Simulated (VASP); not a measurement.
# Zr2C in VASP: a series of runs, part 2 of 2

VASP 6.6.1. The steps go on from the part before.

## Step 4: Single point, PBE

Input file INCAR:

```
SYSTEM = Zr2C
  PREC = Accurate
  ENCUT = 520
  EDIFF = 1E-6
  ISMEAR = 0
  SIGMA = 0.2
  LREAL = .False.
  LASPH = .True.
  NELM = 80
  ALGO = Normal
  ISIF = 2
  LWAVE = .False.
  LCHARG = .False.
  GGA = PE
  NBANDS = 37
```

Input file KPOINTS:

```
Automatic mesh
0
Gamma
  6 6 4
  0 0 0
```

Input file POSCAR:

```
Zr2C
1.0
    3.3354653597      0.0000000000      0.0000000000
   -1.6677326798      0.9628659116      5.3828681000
    0.0000000000     -5.7771954698      0.0000000000
Zr C
4 2
Direct
    0.3833535000      0.7667070000      0.1277845000
    0.8833535000      0.7667070000      0.6277845000
    0.1166465000      0.2332930000      0.3722155000
    0.6166465000      0.2332930000      0.8722155000
    0.0000000000      0.0000000000      0.0000000000
    0.5000000000      0.0000000000      0.5000000000
```

Potentials or basis: VASP PAW PBE potentials, release 64 (Zr_sv, C).

Run with:

```sh
cat potpaw_PBE.64/Zr_sv/POTCAR potpaw_PBE.64/C/POTCAR > POTCAR
mpirun -np 1 vasp_std > vasp.out
```

OUTCAR:

```text
SYSTEM = Zr2C
   PREC = Accurate
   ENCUT = 520
   EDIFF = 1E-6
   ISMEAR = 0
   LREAL = .False.
   LASPH = .True.
   NELM = 80
   ISIF = 2
   GGA = PE

 ion  position               nearest neighbor table
   1  0.383  0.767  0.128-   5 2.30   6 2.30   5 2.30   4 3.16   3 3.16   3 3.16   2 3.34   2 3.34
                             2 3.34   2 3.34   3 3.46   4 3.46   4 3.46
   2  0.883  0.767  0.628-   6 2.30   5 2.30   6 2.30   3 3.16   4 3.16   4 3.16   1 3.34   1 3.34
                             1 3.34   1 3.34   4 3.46   3 3.46   3 3.46
   3  0.117  0.233  0.372-   6 2.30   5 2.30   6 2.30   2 3.16   1 3.16   1 3.16   4 3.34   4 3.34
                             4 3.34   4 3.34   1 3.46   2 3.46   2 3.46
[... 1191 lines left out ...]
  Total        0.1687664      0.0470285      0.1854813     -0.0000000     -0.0692385      0.0000000
  in kB        2.6068091      0.7264142      2.8649917     -0.0000000     -1.0694762      0.0000000
  external PRESSURE =       2.0660717 kB  Pullay stress =       0.0000000 kB

 VOLUME and BASIS-vectors are now :
 -----------------------------------------------------------------------------
  energy-cutoff  :      520.00
  volume of cell :      103.73
      direct lattice vectors                 reciprocal lattice vectors
     3.335465360  0.000000000  0.000000000     0.299808240  0.000000000  0.092887284
    -1.667732680  0.962865912  5.382868100     0.000000000  0.000000000  0.185774569
     0.000000000 -5.777195470  0.000000000     0.000000000 -0.173094368  0.030962428

 POSITION                                       TOTAL-FORCE (eV/Angst)
 -----------------------------------------------------------------------------------
      0.00000     -0.00000      4.12708        -0.000000      0.005922     -0.025997
      1.66773     -2.88860      4.12708        -0.000000      0.005922     -0.025997
      0.00000     -1.92573      1.25579         0.000000     -0.005922      0.025997
      1.66773     -4.81433      1.25579         0.000000     -0.005922      0.025997
      0.00000      0.00000      0.00000         0.000000     -0.000000     -0.000000
      1.66773     -2.88860      0.00000        -0.000000     -0.000000     -0.000000
 -----------------------------------------------------------------------------------
    total drift:                                0.000000     -0.000000     -0.000000

  FREE ENERGIE OF THE ION-ELECTRON SYSTEM (eV)
  ---------------------------------------------------
  free  energy   TOTEN  =       -56.3969392654 eV

  energy  without entropy=      -56.3336828430  energy(sigma->0) =      -56.36531105
```

OSZICAR:

```text
N       E                     dE             d eps       ncg     rms          rms(c)
DAV:   1     0.539943220372E+03    0.53994E+03   -0.30085E+04  3478   0.152E+03
DAV:   2    -0.158320021549E+02   -0.55578E+03   -0.54212E+03  3980   0.439E+02
DAV:   3    -0.634765210564E+02   -0.47645E+02   -0.47067E+02  5596   0.998E+01
DAV:   4    -0.665765875297E+02   -0.31001E+01   -0.30945E+01  5076   0.232E+01
DAV:   5    -0.667229242040E+02   -0.14634E+00   -0.14631E+00  4956   0.428E+00    0.333E+01
DAV:   6    -0.563739833111E+02    0.10349E+02   -0.63774E+01  3983   0.298E+01    0.120E+01
DAV:   7    -0.564164092611E+02   -0.42426E-01   -0.61108E+00  4851   0.911E+00    0.663E+00
DAV:   8    -0.564057705819E+02    0.10639E-01   -0.61388E-01  4287   0.305E+00    0.186E+00
DAV:   9    -0.563971064111E+02    0.86642E-02   -0.16222E-01  4664   0.152E+00    0.596E-01
DAV:  10    -0.563969294140E+02    0.17700E-03   -0.29439E-02  4295   0.853E-01    0.135E-01
DAV:  11    -0.563969443543E+02   -0.14940E-04   -0.15893E-03  4631   0.225E-01    0.312E-02
DAV:  12    -0.563969411468E+02    0.32075E-05   -0.11414E-04  4724   0.577E-02    0.130E-02
DAV:  13    -0.563969407466E+02    0.40022E-06   -0.25914E-05  4279   0.224E-02    0.379E-03
DAV:  14    -0.563969392024E+02    0.15442E-05   -0.31821E-06  3178   0.830E-03    0.748E-04
DAV:  15    -0.563969392654E+02   -0.62968E-07   -0.13875E-07  2424   0.244E-03
   1 F= -.56396939E+02 E0= -.56365311E+02  d E =-.632564E-01
```

Wall time 89 s (1 thread of Intel Xeon 6975P-C (Granite Rapids), shared host); peak memory 0.31 GiB.

What came out:

```
Free energy            : -56.3969 eV
Pressure               : 0.2 GPa
Largest force          : 0.027 eV/Å
Band gap on the k mesh : zero (bands 28 and 29 overlap by 0.79 eV)
```

Forces in eV/Å, atoms in the order of the input:
```
Zr   0.000  0.006 -0.026
Zr   0.000  0.006 -0.026
Zr   0.000 -0.006  0.026
Zr   0.000 -0.006  0.026
C    0.000  0.000  0.000
C    0.000  0.000  0.000
```

Stress tensor (GPa, compression positive):
```
 0.26  0.00  0.00
 0.00  0.07 -0.11
 0.00 -0.11  0.29
```

## Step 5: Single point, PBE

Input file INCAR:

```
SYSTEM = Zr2C
  PREC = Accurate
  ENCUT = 520
  EDIFF = 1E-6
  ISMEAR = 0
  SIGMA = 0.2
  LREAL = .False.
  LASPH = .True.
  NELM = 60
  ALGO = Normal
  ISIF = 2
  LWAVE = .False.
  LCHARG = .True.
  GGA = PE
  LELF = .True.
  LVHAR = .True.
  NBANDS = 37
```

Input file KPOINTS:

```
regular mesh
0
Gamma
  6 6 4
  0 0 0
```

Input file POSCAR:

```
Zr2C
1.0
    3.3365474242     -0.0004423895     -0.0021512076
   -1.6720882871      0.9553582547      5.3884882444
    0.0008949802     -5.7764593704      0.0079949085
Zr C
4 2
Direct
    0.3828341296      0.7667359960      0.1282287698
    0.8828591079      0.7667654857      0.6282341705
    0.1171617337      0.2332576282      0.3717703713
    0.6171382643      0.2332277113      0.8717641224
   -0.0000040100     -0.0000097080     -0.0000054476
    0.5000107746      0.0000228867      0.5000080135
```

Potentials or basis: VASP PAW PBE potentials, release 64 (Zr_sv, C).

Run with:

```sh
cat potpaw_PBE.64/Zr_sv/POTCAR potpaw_PBE.64/C/POTCAR > POTCAR
mpirun -np 1 vasp_std > vasp.out
```

OUTCAR:

```text
SYSTEM = Zr2C
   PREC = Accurate
   ENCUT = 520
   EDIFF = 1E-6
   ISMEAR = 0
   LREAL = .False.
   LASPH = .True.
   NELM = 60
   ISIF = 2
   GGA = PE

 ion  position               nearest neighbor table
   1  0.383  0.767  0.128-   5 2.30   5 2.30   6 2.30   4 3.17   3 3.17   3 3.17   2 3.33   2 3.34
                             2 3.34   2 3.34   3 3.45   4 3.46   4 3.47
   2  0.883  0.767  0.628-   6 2.30   6 2.30   5 2.30   3 3.17   4 3.17   4 3.17   1 3.33   1 3.34
                             1 3.34   1 3.34   4 3.45   3 3.46   3 3.47
   3  0.117  0.233  0.372-   6 2.30   6 2.30   5 2.30   2 3.17   1 3.17   1 3.17   4 3.33   4 3.34
                             4 3.34   4 3.34   1 3.45   2 3.46   2 3.47
[... 1177 lines left out ...]
  Total        0.0147717      0.0167520     -0.0057206     -0.0014811      0.0135902      0.0116674
  in kB        0.2278743      0.2584230     -0.0882491     -0.0228473      0.2096486      0.1799863
  external PRESSURE =       0.1326828 kB  Pullay stress =       0.0000000 kB

 VOLUME and BASIS-vectors are now :
 -----------------------------------------------------------------------------
  energy-cutoff  :      520.00
  volume of cell :      103.86
      direct lattice vectors                 reciprocal lattice vectors
     3.336547424 -0.000442390 -0.002151208     0.299770988  0.000175148  0.092990131
    -1.672088287  0.955358255  5.388488244     0.000119680  0.000256860  0.185572405
     0.000894980 -5.776459370  0.007994908    -0.000003164 -0.173073958  0.030684366

 POSITION                                       TOTAL-FORCE (eV/Angst)
 -----------------------------------------------------------------------------------
     -0.00459     -0.00837      4.13175         0.004490      0.005473     -0.011130
      1.66416     -2.89682      4.13483         0.004072      0.006453     -0.013256
      0.00122     -1.92472      1.25963        -0.004456     -0.005441      0.011335
      1.66991     -4.81317      1.26239        -0.004089     -0.006529      0.013504
      1.66536     -4.82152      5.39428        -0.000156     -0.000872      0.000145
      1.66872     -2.88848      0.00305         0.000140      0.000914     -0.000599
 -----------------------------------------------------------------------------------
    total drift:                                0.000011      0.000058      0.000934

  FREE ENERGIE OF THE ION-ELECTRON SYSTEM (eV)
  ---------------------------------------------------
  free  energy   TOTEN  =       -56.3971008990 eV

  energy  without entropy=      -56.3340881031  energy(sigma->0) =      -56.36559450
```

OSZICAR:

```text
N       E                     dE             d eps       ncg     rms          rms(c)
DAV:   1     0.546364788717E+03    0.54636E+03   -0.29997E+04  5624   0.151E+03
DAV:   2    -0.142110450583E+02   -0.56058E+03   -0.54637E+03  6368   0.441E+02
DAV:   3    -0.632932330350E+02   -0.49082E+02   -0.48407E+02  9035   0.102E+02
DAV:   4    -0.665671848565E+02   -0.32740E+01   -0.32677E+01  8147   0.237E+01
DAV:   5    -0.667266346695E+02   -0.15945E+00   -0.15942E+00  7962   0.447E+00    0.332E+01
DAV:   6    -0.563717005697E+02    0.10355E+02   -0.63731E+01  6466   0.298E+01    0.119E+01
DAV:   7    -0.564174865380E+02   -0.45786E-01   -0.61341E+00  7794   0.910E+00    0.661E+00
DAV:   8    -0.564063682079E+02    0.11118E-01   -0.62327E-01  6897   0.306E+00    0.187E+00
DAV:   9    -0.563972393329E+02    0.91289E-02   -0.16528E-01  7482   0.154E+00    0.595E-01
DAV:  10    -0.563970449828E+02    0.19435E-03   -0.28597E-02  7032   0.848E-01    0.141E-01
DAV:  11    -0.563971098387E+02   -0.64856E-04   -0.15099E-03  7302   0.239E-01    0.319E-02
DAV:  12    -0.563971089798E+02    0.85894E-06   -0.16842E-04  7840   0.694E-02    0.241E-02
DAV:  13    -0.563971018706E+02    0.71092E-05   -0.25579E-05  7056   0.257E-02    0.562E-03
DAV:  14    -0.563971008990E+02    0.97158E-06   -0.26748E-06  4859   0.100E-02
   1 F= -.56397101E+02 E0= -.56365595E+02  d E =-.630128E-01
```

It took 2.2 min on 1 thread of Intel Xeon 6975P-C (Granite Rapids), shared host; peak memory 0.38 GiB.

Results:

| Property | Result |
| --- | --- |
| Free energy | -56.3971 eV |
| Pressure | 0.0 GPa |
| Largest force | 0.016 eV/Å |
| Band gap on the k mesh | zero (bands 28 and 29 overlap by 0.78 eV) |

Forces in eV/Å, atoms in the order of the input:
```
Zr   0.004  0.005 -0.011
Zr   0.004  0.006 -0.013
Zr  -0.004 -0.005  0.011
Zr  -0.004 -0.007  0.014
C    0.000 -0.001  0.000
C    0.000  0.001 -0.001
```

Levels at points of the mesh, in eV from the Fermi level:
| k point | band 26 | band 27 | band 28 | band 29 | band 30 | band 31 |
| --- | --- | --- | --- | --- | --- | --- |
| (0.00, 0.00, 0.00) | -1.44 | -0.78 | 0.20 | 0.78 | 0.79 | 1.12 |
| (0.50, 0.00, 0.00) | -0.86 | -0.65 | -0.65 | 0.31 | 0.31 | 1.03 |
| (0.00, 0.50, 0.00) | -1.10 | -0.62 | 0.02 | 1.07 | 1.14 | 1.15 |
| (0.50, 0.50, 0.00) | -0.86 | -0.66 | -0.66 | 0.31 | 0.31 | 1.05 |
| (0.00, 0.00, 0.50) | -1.33 | -0.45 | -0.45 | 0.73 | 0.73 | 1.61 |
| (0.50, 0.00, 0.50) | -1.44 | -0.79 | -0.63 | 0.23 | 1.09 | 2.61 |
| (0.00, 0.50, 0.50) | -1.35 | -0.69 | -0.69 | 0.18 | 0.18 | 1.96 |
| (0.50, 0.50, 0.50) | -1.44 | -0.79 | -0.63 | 0.21 | 1.11 | 2.62 |

## Step 6: Single point, PBE

Input file INCAR:

```
SYSTEM = Zr2C
PREC = Accurate
ENCUT = 520
EDIFF = 1E-6
ISMEAR = 0
SIGMA = 0.1
LREAL = .FALSE.
LASPH = .TRUE.
NELM = 100
ALGO = Normal
ISIF = 2
LWAVE = .FALSE.
LCHARG = .FALSE.
GGA = PE
NBANDS = 21
```

Input file KPOINTS:

```
regular mesh
0
G
  18 18 18
  0 0 0
```

Input file POSCAR:

```
Zr2C
1.0
    1.6677326798      0.9628659116      5.3828681000
   -1.6677326798      0.9628659116      5.3828681000
    0.0000000000     -1.9257318233      5.3828681000
Zr C
2 1
Direct
    0.2555690000      0.2555690000      0.2555690000
    0.7444310000      0.7444310000      0.7444310000
    0.0000000000      0.0000000000      0.0000000000
```

Potentials or basis: VASP PAW PBE potentials, release 64 (Zr_sv, C).

Run with:

```sh
cat potpaw_PBE.64/Zr_sv/POTCAR potpaw_PBE.64/C/POTCAR > POTCAR
mpirun -np 1 vasp_std > vasp.out
```

OUTCAR:

```text
SYSTEM = Zr2C
   PREC = Accurate
   ENCUT = 520
   EDIFF = 1E-6
   ISMEAR = 0
   LREAL = .FALSE.
   LASPH = .TRUE.
   NELM = 100
   ISIF = 2
   GGA = PE

 ion  position               nearest neighbor table
   1  0.256  0.256  0.256-   3 2.30   3 2.30   3 2.30   2 3.16   2 3.16   2 3.16   2 3.46   2 3.46
                             2 3.46
   2  0.744  0.744  0.744-   3 2.30   3 2.30   3 2.30   1 3.16   1 3.16   1 3.16   1 3.46   1 3.46
                             1 3.46
   3  0.000  0.000  0.000-   2 2.30   2 2.30   1 2.30   1 2.30   2 2.30   1 2.30

  LATTYP: Found a trigonal (rhomboedric) cell.
 ALAT       =     5.7169670313
 COS(alpha) =     0.8298031577

  Lattice vectors:

 A1 = (   1.6677326798,   0.9628659116,   5.3828681000)
 A2 = (  -1.6677326798,   0.9628659116,   5.3828681000)
 A3 = (   0.0000000000,  -1.9257318233,   5.3828681000)

Analysis of symmetry for initial positions (statically):
=====================================================================
 Subroutine PRICEL returns:
 Original cell was already a primitive cell.

 Routine SETGRP: Setting up the symmetry group for a
 trigonal (rhombohedral) supercell.
[... 164 lines left out ...]
  ext. energy  EPLUGINS =         0.00000000
  ---------------------------------------------------
  free energy    TOTEN  =       -28.18793136 eV

  energy without entropy =      -28.17981244  energy(sigma->0) =      -28.18387190

 E-fermi :   8.7898     XC(G=0): -11.3274

 val. band max:        8.7879220025   @ k =  -0.4444   0.5000   0.4444
 cond. band min:       8.7900197008   @ k =  -0.3889  -0.4444   0.3333
 fundamental gap:      0.0020976984
 Fermi energy:         8.7897754941

 k-point     1 :       0.0000    0.0000    0.0000
  band No.  band energies     occupation
      1     -39.7878      2.00000
      2     -39.6711      2.00000
      3     -18.3177      2.00000
      4     -17.5521      2.00000
      5     -17.5521      2.00000
      6     -17.4762      2.00000
[... 565 lines left out ...]
     20      13.0460      0.00000
     21      14.7935      0.00000

 [... further k-points ...]
[... 5 lines left out ...]
  --------------------------------------------------------------------------------------
  -------------------------------------------------------------------------------------
  Total        0.0428433      0.0428433      0.0415194      0.0000000     -0.0000000      0.0000000
  in kB        1.3235361      1.3235361      1.2826388      0.0000000     -0.0000000      0.0000000
  external PRESSURE =       1.3099037 kB  Pullay stress =       0.0000000 kB

 VOLUME and BASIS-vectors are now :
 -----------------------------------------------------------------------------
  energy-cutoff  :      520.00
  volume of cell :       51.86
      direct lattice vectors                 reciprocal lattice vectors
     1.667732680  0.962865912  5.382868100     0.299808240  0.173094368  0.061924856
    -1.667732680  0.962865912  5.382868100    -0.299808240  0.173094368  0.061924856
     0.000000000 -1.925731823  5.382868100     0.000000000 -0.346188736  0.061924856

 POSITION                                       TOTAL-FORCE (eV/Angst)
 -----------------------------------------------------------------------------------
      0.00000     -0.00000      4.12708         0.000000      0.000000     -0.015200
      0.00000     -0.00000     12.02152         0.000000     -0.000000      0.015200
      0.00000      0.00000      0.00000        -0.000000      0.000000     -0.000000
 -----------------------------------------------------------------------------------
    total drift:                               -0.000000      0.000000     -0.000000

  FREE ENERGIE OF THE ION-ELECTRON SYSTEM (eV)
  ---------------------------------------------------
  free  energy   TOTEN  =       -28.1879313579 eV

  energy  without entropy=      -28.1798124444  energy(sigma->0) =      -28.18387190
```

OSZICAR:

```text
N       E                     dE             d eps       ncg     rms          rms(c)
DAV:   1     0.238475521651E+03    0.23848E+03   -0.15241E+04 24360   0.133E+03
DAV:   2    -0.126406229394E+02   -0.25112E+03   -0.24321E+03 27606   0.378E+02
DAV:   3    -0.324663370602E+02   -0.19826E+02   -0.19608E+02 42631   0.824E+01
DAV:   4    -0.333224600602E+02   -0.85612E+00   -0.85463E+00 30714   0.167E+01
DAV:   5    -0.333567260126E+02   -0.34266E-01   -0.34260E-01 37252   0.254E+00    0.235E+01
DAV:   6    -0.283180763787E+02    0.50386E+01   -0.33563E+01 27448   0.262E+01    0.837E+00
DAV:   7    -0.282047660707E+02    0.11331E+00   -0.18392E+00 32148   0.759E+00    0.487E+00
DAV:   8    -0.281902444640E+02    0.14522E-01   -0.21974E-01 30253   0.283E+00    0.630E-01
DAV:   9    -0.281881353578E+02    0.21091E-02   -0.57145E-02 32272   0.107E+00    0.414E-01
DAV:  10    -0.281879686296E+02    0.16673E-03   -0.96137E-03 28976   0.687E-01    0.924E-02
DAV:  11    -0.281879398641E+02    0.28765E-04   -0.43588E-04 33115   0.167E-01    0.256E-02
DAV:  12    -0.281879304812E+02    0.93829E-05   -0.30072E-05 32635   0.362E-02    0.474E-03
DAV:  13    -0.281879315809E+02   -0.10997E-05   -0.15614E-06 23131   0.963E-03    0.237E-03
DAV:  14    -0.281879313579E+02    0.22297E-06   -0.27222E-07 18280   0.427E-03
   1 F= -.28187931E+02 E0= -.28183872E+02  d E =-.811891E-02
```

Wall time 10 min (1 thread of Intel Xeon 6975P-C (Granite Rapids), shared host); peak memory 0.75 GiB.

Results:

| Item | Value |
| --- | --- |
| Free energy | -28.1879 eV |
| Pressure | 0.1 GPa |
| Largest force | 0.015 eV/Å |
| Band gap on the k mesh | zero (bands 14 and 15 overlap by 1.27 eV) |

Forces in eV/Å, atoms in the order of the input:
```
Zr   0.000  0.000 -0.015
Zr   0.000  0.000  0.015
C    0.000  0.000  0.000
```

## Step 7: The runs side by side

| spin | cell | k mesh | smearing | gap on the mesh (eV) | pressure (GPa) | largest force (eV/Å) |
| --- | --- | --- | --- | --- | --- | --- |
| off | a = 5.717 Å, angles 33.9°, 3 atoms, atomic positions A | 6 × 6 × 6 | gaussian 0.1 eV | none | 0.2 | 0.05 |
| collinear | a = 5.717 Å, angles 33.9°, 3 atoms, atomic positions A | 6 × 6 × 6 | gaussian 0.1 eV | none | 0.2 | 0.05 |
| off | a = 3.335, b = 5.717, c = 5.777 Å, angles 99.7, 90.0, 107.0°, 6 atoms, atomic positions B | 6 × 6 × 4 | gaussian 0.2 eV | none | 0.2 | 0.03 |
| off | a = 3.337, b = 5.722, c = 5.776 Å, angles 99.5, 90.0, 107.0°, 6 atoms, atomic positions B | 6 × 6 × 4 | gaussian 0.2 eV | none | 0.0 | 0.02 |
| off | a = 5.717 Å, angles 33.9°, 3 atoms, atomic positions A | 18 × 18 × 18 | gaussian 0.1 eV | none | 0.1 | 0.02 |

Alike in all rows: task single point; level PBE; potentials or basis VASP PAW PBE potentials, release 64 (Zr_sv, C); cutoff (eV) 520.

Caveats: some runs use coarse meshes.

Total energies depend on the potentials used, so only differences within one code and one set of settings carry meaning.
